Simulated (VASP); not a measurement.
# Ni2H (R-3m) in VASP: a series of runs

Runs on Ni2H. Level: PBEsol. Tasks: single point.

Program: VASP 6.6.1. These are calculated values, not measurements. Logs are shortened: lines on timing, memory, paths and dates and some standing lists are left out, and cuts for length are marked.

**1. The cell of the first run**

Symmetry: R-3m, No. 166, trigonal system. The conventional cell has a = 2.528 Å, b = 2.528 Å, c = 12.426 Å, α = 90.00°, β = 90.00°, γ = 120.00°. Within 2.6 Å of Ni (site symmetry 3m) lie 3 H at 1.81 Å and 12 Ni at 2.48 to 2.59 Å. H (site symmetry -3m) has 6 Ni at 1.81 Å within 2.4 Å.

**2. Single point, PBEsol**

File INCAR:

```
SYSTEM = Ni2H
PREC = Accurate
ENCUT = 600
EDIFF = 1E-6
ISMEAR = -1
SIGMA = 0.1
LREAL = .FALSE.
LASPH = .TRUE.
NELM = 120
ALGO = Normal
ISIF = 2
LWAVE = .FALSE.
LCHARG = .FALSE.
GGA = PS
NBANDS = 18
GGA_COMPAT = .FALSE.
```

File KPOINTS:

```
Automatic mesh
0
G
  11 11 11
  0 0 0
```

File POSCAR:

```
Ni2H
1.0
    1.2642371800      0.7299076700      4.1420334200
   -1.2642371800      0.7299076700      4.1420334200
    0.0000000000     -1.4598153500      4.1420334200
Ni H
2 1
Direct
    0.7472690500      0.7472690500      0.7472690500
    0.2527309500      0.2527309500      0.2527309500
    0.5000000000      0.5000000000      0.5000000000
```

Potentials or basis: VASP PAW PBE potentials, release 64 (Ni, H).

On the command line:

```
> cat potpaw_PBE.64/Ni/POTCAR potpaw_PBE.64/H/POTCAR > POTCAR
> mpirun -np 1 vasp_std > vasp.out
```

OUTCAR:

```text
SYSTEM = Ni2H
   PREC = Accurate
   ENCUT = 600
   EDIFF = 1E-6
   ISMEAR = -1
   LREAL = .FALSE.
   LASPH = .TRUE.
   NELM = 120
   ISIF = 2
   GGA = PS

 ion  position               nearest neighbor table
   1  0.747  0.747  0.747-   3 1.81   3 1.81   3 1.81   2 2.48   2 2.48   2 2.48   2 2.59   2 2.59
                             2 2.59
   2  0.253  0.253  0.253-   3 1.81   3 1.81   3 1.81   1 2.48   1 2.48   1 2.48   1 2.59   1 2.59
                             1 2.59
   3  0.500  0.500  0.500-   2 1.81   1 1.81   2 1.81   2 1.81   1 1.81   1 1.81

  LATTYP: Found a trigonal (rhomboedric) cell.
 ALAT       =     4.3917538304
 COS(alpha) =     0.8342661831

  Lattice vectors:

 A1 = (   1.2642371800,   0.7299076700,   4.1420334200)
 A2 = (  -1.2642371800,   0.7299076700,   4.1420334200)
 A3 = (   0.0000000000,  -1.4598153500,   4.1420334200)

Analysis of symmetry for initial positions (statically):
=====================================================================
 Subroutine PRICEL returns:
 Original cell was already a primitive cell.

 Routine SETGRP: Setting up the symmetry group for a
 trigonal (rhombohedral) supercell.

 Subroutine GETGRP returns: Found 12 space group operations
 (whereof 12 operations were pure point group operations)
 out of a pool of 12 trial point group operations.

The static configuration has the point symmetry D_3d.

Analysis of symmetry for dynamics (positions and initial velocities):
=====================================================================
 Subroutine PRICEL returns:
 Original cell was already a primitive cell.

 Routine SETGRP: Setting up the symmetry group for a
 trigonal (rhombohedral) supercell.

 Subroutine GETGRP returns: Found 12 space group operations
 (whereof 12 operations were pure point group operations)
 out of a pool of 12 trial point group operations.

The dynamic configuration has the point symmetry D_3d.

 Subroutine INISYM returns: Found 12 space group operations
 (whereof 12 operations are pure point group operations),
 and found     1 'primitive' translations

----------------------------------------------------------------------------------------

                                     Primitive cell

  volume of cell :      22.9330

  direct lattice vectors                    reciprocal lattice vectors
     1.264237180  0.729907670  4.142033420     0.395495409  0.228339381  0.080475771
    -1.264237180  0.729907670  4.142033420    -0.395495409  0.228339381  0.080475771
     0.000000000 -1.459815350  4.142033420     0.000000000 -0.456678763  0.080475771

  length of vectors
     4.391753830  4.391753830  4.391753831     0.463715259  0.463715259  0.463715260

  position of ions in fractional coordinates (direct lattice)
     0.747269050  0.747269050  0.747269050
     0.252730950  0.252730950  0.252730950
     0.500000000  0.500000000  0.500000000

  ion indices of the primitive-cell ions
   primitive index   ion index
                 1           1
                 2           2
                 3           3

----------------------------------------------------------------------------------------

 KPOINTS: Automatic mesh

Automatic generation of k-mesh.
 Grid dimensions read from file:
 generate k-points for:   11   11   11

 Generating k-lattice:

  Cartesian coordinates                     Fractional coordinates (reciprocal lattice)
     0.035954128  0.020758126  0.007315979     0.090909091  0.000000000  0.000000000
    -0.035954128  0.020758126  0.007315979     0.000000000  0.090909091  0.000000000
     0.000000000 -0.041516251  0.007315979     0.000000000  0.000000000  0.090909091

  Length of vectors
     0.042155933  0.042155933  0.042155933

  Shift w.r.t. Gamma in fractional coordinates (k-lattice)
     0.000000000  0.000000000  0.000000000

 Subroutine IBZKPT returns following result:
 ===========================================

 Found    146 irreducible k-points:

 Following reciprocal coordinates:
            Coordinates               Weight
  0.000000  0.000000  0.000000      1.000000
  0.090909  0.000000  0.000000      6.000000
  0.181818  0.000000  0.000000      6.000000
  0.272727  0.000000  0.000000      6.000000
  0.363636  0.000000  0.000000      6.000000
  0.454545  0.000000  0.000000      6.000000
[... 16 lines left out ...]
 -0.272727  0.181818 -0.000000     12.000000
 -0.181818  0.181818  0.000000      6.000000
 [... further k-points ...]
   k-points           NKPTS =    146   k-points in BZ     NKDIM =    146   number of bands    NBANDS=     18
   number of dos      NEDOS =    301   number of ions     NIONS =      3
   total plane-waves  NPLWV =  46656
   dimension x,y,z NGX =    36 NGY =   36 NGZ =   36
   dimension x,y,z NGXF=    72 NGYF=   72 NGZF=   72
   ions per type =               2   1
   NGX,Y,Z   is equivalent  to a cutoff of  13.63, 13.63, 13.63 a.u.
   NGXF,Y,Z  is equivalent  to a cutoff of  27.25, 27.25, 27.25 a.u.
 SYSTEM =  Ni2H
   PREC   = accura    normal or accurate (medium, high low for compatibility)
   ISTART =      0    job   : 0-new  1-cont  2-samecut
   ICHARG =      2    charge: 1-file 2-atom 10-const
   ISPIN  =      1    spin polarized calculation?
   LNONCOLLINEAR =      F non collinear calculations
   LSORBIT =      F    spin-orbit coupling
   LASPH  =      T    aspherical Exc in radial PAW
   ENCUT  =  600.0 eV  44.10 Ry    6.64 a.u.   8.77  8.77  8.77*2*pi/ulx,y,z
   NELM   =    120;   NELMIN=  2; NELMDL= -5     # of ELM steps
   EDIFF  = 0.1E-05   stopping-criterion for ELM
   LREAL  =      F    real-space projection
   EDIFFG = 0.1E-04   stopping-criterion for IOM
   NSW    =      0    number of steps for IOM
   IBRION =     -1    ionic relax: 0-MD 1-quasi-New 2-CG
   NFREE  =      0    steps in history (QN), initial steepest desc. (CG)
   ISIF   =      2    stress and relaxation
   ISYM   =      2    0-nonsym 1-usesym 2-fastsym
   POTIM  = 0.5000    time-step for ionic-motion
   TEBEG  =    0.0;   TEEND  =   0.0 temperature during run
   PSTRESS=    0.0 pullay stress
   NELECT =      21.0000    total number of electrons
   NUPDOWN=      -1.0000    fix difference up-down
   EMIN   =  10.00;   EMAX   =-10.00  energy-range for DOS
   EFERMI =   0.00;   METHOD = LEGACY
   ISMEAR =    -1;   SIGMA  =   0.10  broadening in eV -4-tet -1-fermi 0-gaus
   EFERMI_NEDOS =   21; number of points for ismear=-14 and -15
   IALGO  =     38    algorithm
   IMIX   =      4    mixing-type and parameters
     AMIX     =   0.40;   BMIX     =  1.00
     AMIX_MAG =   1.60;   BMIX_MAG =  1.00
  volume/ion in A,a.u.               =       7.64        51.59
  Fermi-wavevector in a.u.,A,eV,Ry     =   1.589745  3.004183 34.385859  2.527289
  Thomas-Fermi vector in A             =   2.688547
   LORBIT       =      0    0 simple, 1 ext, 2 COOP (PROOUT), +10 PAW based schemes
   GGA     = PS    functional components
   LHFCALC =     F    Hartree Fock is set to
   AEXX    =    0.0000 exact exchange contribution
   IVDW    =     0    specifies the selected vdW correction
   LEPSILON=     F    determine dielectric tensor
   LRPA    =     F    only Hartree local field effects (RPA)
 non-spin polarized calculation
  energy-cutoff  :      600.00
  volume of cell :       22.93
 maximum number of plane-waves:       779
   NGX = 17   NGY = 17   NGZ = 17

 number of electron      20.9999999 magnetization

 Free energy of the ion-electron system (eV)
  ---------------------------------------------------
  ext. energy  EPLUGINS =         0.00000000
  ---------------------------------------------------
  free energy    TOTEN  =       -15.82729377 eV

  energy without entropy =      -15.71906311  energy(sigma->0) =      -15.77317844

 E-fermi :   9.3919     XC(G=0): -13.5537

 val. band max:        9.3909539543   @ k =   0.2727   0.1818   0.1818
 cond. band min:       9.3984866756   @ k =  -0.4545   0.3636   0.3636
 fundamental gap:      0.0075327213
 Fermi energy:         9.3919087282

 k-point     1 :       0.0000    0.0000    0.0000
  band No.  band energies     occupation
      1      -2.1480      2.00000
      2       4.6170      2.00000
      3       6.4524      2.00000
      4       7.2649      2.00000
      5       7.2649      2.00000
      6       7.4109      2.00000
[... 10 lines left out ...]
     17      32.5160      0.00000
     18      32.5573      0.00000

 k-point     2 :       0.0909    0.0000    0.0000
  band No.  band energies     occupation
      1      -1.8978      2.00000
      2       4.7889      2.00000
      3       6.1565      2.00000
      4       7.2881      2.00000
      5       7.3239      2.00000
      6       7.3757      2.00000
[... 10 lines left out ...]
     17      30.9547      0.00000
     18      32.2292      0.00000

 k-point     3 :       0.1818    0.0000    0.0000
  band No.  band energies     occupation
      1      -1.1794      2.00000
      2       5.2098      2.00000
      3       5.7773      2.00000
      4       7.0647      2.00000
      5       7.1686      2.00000
      6       7.6249      2.00000
[... 10 lines left out ...]
     17      28.3530      0.00000
     18      31.0487      0.00000

 k-point     4 :       0.2727    0.0000    0.0000
  band No.  band energies     occupation
      1      -0.1059      2.00000
      2       5.3907      2.00000
      3       5.8643      2.00000
      4       6.7532      2.00000
      5       6.9615      2.00000
      6       7.5221      2.00000
[... 10 lines left out ...]
     17      26.7640      0.00000
     18      29.0570      0.00000

 k-point     5 :       0.3636    0.0000    0.0000
  band No.  band energies     occupation
      1       1.0749      2.00000
      2       5.3953      2.00000
      3       5.9503      2.00000
      4       6.4729      2.00000
      5       6.9386      2.00000
      6       7.3674      2.00000
[... 10 lines left out ...]
     17      25.6583      0.00000
     18      27.4785      0.00000

 k-point     6 :       0.4545    0.0000    0.0000
  band No.  band energies     occupation
      1       1.9137      2.00000
      2       5.3705      2.00000
      3       5.9292      2.00000
      4       6.2720      2.00000
      5       6.9460      2.00000
      6       7.4150      2.00000
[... 10 lines left out ...]
     17      25.1026      0.00000
     18      26.5806      0.00000

 k-point     7 :       0.0909    0.0909    0.0000
  band No.  band energies     occupation
      1      -1.8795      2.00000
      2       4.7225      2.00000
      3       6.1624      2.00000
      4       7.2745      2.00000
      5       7.3371      2.00000
      6       7.3906      2.00000
[... 10 lines left out ...]
     17      30.5130      0.00000
     18      32.3515      0.00000

 k-point     8 :       0.1818    0.0909    0.0000
  band No.  band energies     occupation
      1      -1.3791      2.00000
      2       4.9391      2.00000
      3       5.9278      2.00000
      4       7.1311      2.00000
      5       7.2020      2.00000
      6       7.5805      2.00000
[... 10 lines left out ...]
     17      29.5164      0.00000
     18      30.9599      0.00000
[... 229 lines left out ...]
     17      25.2488      0.00000
     18      29.1634      0.00000

 k-point    20 :       0.4545    0.1818    0.0000
  band No.  band energies     occupation
      1       1.5431      2.00000
      2       5.5894      2.00000
      3       6.2298      2.00000
      4       6.4054      2.00000
      5       6.7049      2.00000
      6       6.9674      2.00000
[... 10 lines left out ...]
     17      22.4616      0.00000
     18      26.1700      0.00000

 k-point    21 :      -0.4545    0.1818   -0.0000
  band No.  band energies     occupation
      1       2.1933      2.00000
      2       5.8519      2.00000
      3       6.1027      2.00000
      4       6.2965      2.00000
      5       6.7027      2.00000
      6       6.9175      2.00000
[... 10 lines left out ...]
     17      22.3432      0.00000
     18      23.6972      0.00000

 k-point    22 :      -0.3636    0.1818   -0.0000
  band No.  band energies     occupation
      1       2.1770      2.00000
      2       5.6163      2.00000
      3       6.2957      2.00000
      4       6.3677      2.00000
      5       6.7257      2.00000
      6       6.9191      2.00000
[... 10 lines left out ...]
     17      21.5170      0.00000
     18      26.0378      0.00000

 k-point    23 :      -0.2727    0.1818   -0.0000
  band No.  band energies     occupation
      1       1.4747      2.00000
      2       5.3710      2.00000
      3       6.3829      2.00000
      4       6.6134      2.00000
      5       6.7312      2.00000
      6       6.9782      2.00000
[... 10 lines left out ...]
     17      22.2577      0.00000
     18      29.0559      0.00000

 k-point    24 :      -0.1818    0.1818    0.0000
  band No.  band energies     occupation
      1       0.4311      2.00000
      2       5.2903      2.00000
      3       6.2134      2.00000
      4       6.7522      2.00000
      5       6.7693      2.00000
      6       7.2975      2.00000
[... 10 lines left out ...]
     17      23.5874      0.00000
     18      30.9812      0.00000

 [... further k-points ...]

------------------------ aborting loop because EDIFF is reached ----------------------------------------

  FORCE on cell =-STRESS in cart. coord.  units (eV):
  Direction    XX          YY          ZZ          XY          YZ          ZX
  --------------------------------------------------------------------------------------
  -------------------------------------------------------------------------------------
  Total       -0.2107278     -0.2107278     -0.2308356      0.0000000      0.0000000     -0.0000000
  in kB      -14.7221446    -14.7221445    -16.1269425      0.0000000      0.0000000     -0.0000000
  external PRESSURE =     -15.1904105 kB  Pullay stress =       0.0000000 kB

 VOLUME and BASIS-vectors are now :
 -----------------------------------------------------------------------------
  energy-cutoff  :      600.00
  volume of cell :       22.93
      direct lattice vectors                 reciprocal lattice vectors
     1.264237180  0.729907670  4.142033420     0.395495409  0.228339381  0.080475771
    -1.264237180  0.729907670  4.142033420    -0.395495409  0.228339381  0.080475771
     0.000000000 -1.459815350  4.142033420     0.000000000 -0.456678763  0.080475771

 POSITION                                       TOTAL-FORCE (eV/Angst)
 -----------------------------------------------------------------------------------
      0.00000     -0.00000      9.28564         0.000000      0.000000     -0.025030
      0.00000     -0.00000      3.14046         0.000000     -0.000000      0.025030
      0.00000     -0.00000      6.21305         0.000000      0.000000     -0.000000
 -----------------------------------------------------------------------------------
    total drift:                                0.000000      0.000000      0.000000

  FREE ENERGIE OF THE ION-ELECTRON SYSTEM (eV)
  ---------------------------------------------------
  free  energy   TOTEN  =       -15.8272937679 eV

  energy  without entropy=      -15.7190631112  energy(sigma->0) =      -15.77317844
```

Run time: 2 min. Hardware: 1 thread of Intel Xeon (Emerald Rapids), shared host; peak memory 0.24 GiB.

Results:

* Free energy: -15.8273 eV
* Pressure: -1.5 GPa
* Largest force: 0.025 eV/Å
* Band gap on the k mesh: zero (an odd number of electrons rules out a gap without spin polarisation)

Forces in eV/Å, atoms in the order of the input:
```
Ni   0.000  0.000 -0.025
Ni   0.000  0.000  0.025
H    0.000  0.000  0.000
```

Stress tensor (GPa, compression positive):
```
-1.47  0.00  0.00
 0.00 -1.47  0.00
 0.00  0.00 -1.61
```

Levels at points of the mesh, in eV from the Fermi level:
```tsv
k point	band 7	band 8	band 9	band 10	band 11	band 12	band 13	band 14	band 15	band 16
(0.00, 0.00, 0.00)	-1.98	-1.92	-0.98	-0.98	-0.24	-0.24	4.82	14.85	22.66	23.03
```

Caveat: the PAW data sets were made with another functional, which shifts forces and pressure a little.

**3. Single point, PBEsol, collinear spin, antiferromagnetic start**

File INCAR:

```
  PREC = Accurate
  ENCUT = 600
  EDIFF = 1E-6
  ISMEAR = -1
  SIGMA = 0.1
  LREAL = False
  LASPH = True
  NELM = 200
  ALGO = Normal
  ISIF = 2
  LWAVE = False
  LCHARG = False
  ISPIN = 2
  MAGMOM = 1.5 -1.5 0
  LORBIT = 11
  LMAXMIX = 4
  GGA = PS
  NBANDS = 22
  GGA_COMPAT = False
```

File KPOINTS:

```
Automatic mesh
0
Gamma
  11 11 11
```

POSCAR is that of step 2.

Potentials or basis: VASP PAW PBE potentials, release 64 (Ni, H).

On the command line:

```
> cat potpaw_PBE.64/Ni/POTCAR potpaw_PBE.64/H/POTCAR > POTCAR
> mpirun -np 1 vasp_std > vasp.out
```

Run time: 6.1 min. Hardware: 1 thread of Intel Xeon (Emerald Rapids), shared host; peak memory 0.33 GiB.

The run converged. Its results:

```yaml
Free_energy: -15.8273 eV
Pressure: -1.6 GPa
Largest_force: 0.025 eV/Å
Net_moment: 0.00 μB per cell
Valence_electrons_inside_the_program's_atomic_spheres: Ni 9.43; H 0.54
```

Forces on the atoms (eV/Å):
```
Ni   0.000  0.000 -0.025
Ni   0.000  0.000  0.025
H    0.000  0.000  0.000
```

Stress tensor (GPa, compression positive):
```
-1.52  0.00  0.00
 0.00 -1.52  0.00
 0.00  0.00 -1.66
```

Levels at points of the mesh, in eV from the Fermi level:
Spin up:
```tsv
k point	band 8	band 9	band 10	band 11	band 12	band 13	band 14	band 15
(0.00, 0.00, 0.00)	-1.92	-0.98	-0.98	-0.24	-0.24	4.82	14.85	22.66
```
Spin down:
```tsv
k point	band 8	band 9	band 10	band 11	band 12	band 13	band 14	band 15
(0.00, 0.00, 0.00)	-1.92	-0.98	-0.98	-0.24	-0.24	4.82	14.85	22.66
```

Caveat: the moments typed at the start vanished in this run; the PAW data sets were made with another functional, which shifts forces and pressure a little.
